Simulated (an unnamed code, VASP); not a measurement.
One calculation of Ti3Ni, two programs

```
Ni Ti
1.0
     3.96124    0.00000    0.00000
     0.00000    3.96124    0.00000
     0.00000    0.00000    3.96124
Ni Ti
1 3
Cartesian
  0.0000 0.0000 0.0000
  1.9806 1.9806 0.0000
  1.9806 0.0000 1.9806
  0.0000 1.9806 1.9806
```

Change from the starting cell: volume scaled by 1.02.

Alike in both runs: task single point; functional PBEsol; k mesh 7 × 7 × 7; occupations fermi-dirac, width 0.05 eV; collinear spin.

|  | VASP | unnamed code |
| --- | --- | --- |
| version | VASP 6.6.1 | unnamed code |
| potentials or method | VASP PAW PBE potentials, release 64 (Ni, Ti_sv), cutoff 520 eV | all-electron LAPW, scalar-relativistic |

|  | VASP | unnamed code | unnamed code less VASP |
| --- | --- | --- | --- |
| gap on the k mesh at the Fermi level (eV) | none | none | - |
| pressure (GPa) | -7.4 | -7.3 | +0.04 |
| net moment per atom (μB) | 0.00 | 0.00 | 0.000 |

VASP's potentials were made for PBE, not for PBEsol. A gap of «none» marks a metal or a gap that the smearing closes. The unnamed code ran all-electron here, and VASP with PAW potentials.

Cost of the runs:

|  | VASP | unnamed code |
| --- | --- | --- |
| wall time | not given | 9.9 s |
| run on | 1 core | 4 threads |
| processor | Intel Xeon 8259CL | Arm Neoverse V2 |
| launch command | `mpirun -np 1 vasp_std > vasp.out` | `dft run input.yaml --threads 4 --pin off --max-ram 12288MiB --backend cpu --events-out ev --progress --plain --runs-dir out` |

Each run was timed once on a host shared with other jobs, which can slow it. A time includes anything else that the run computed. The unnamed code was a development build.
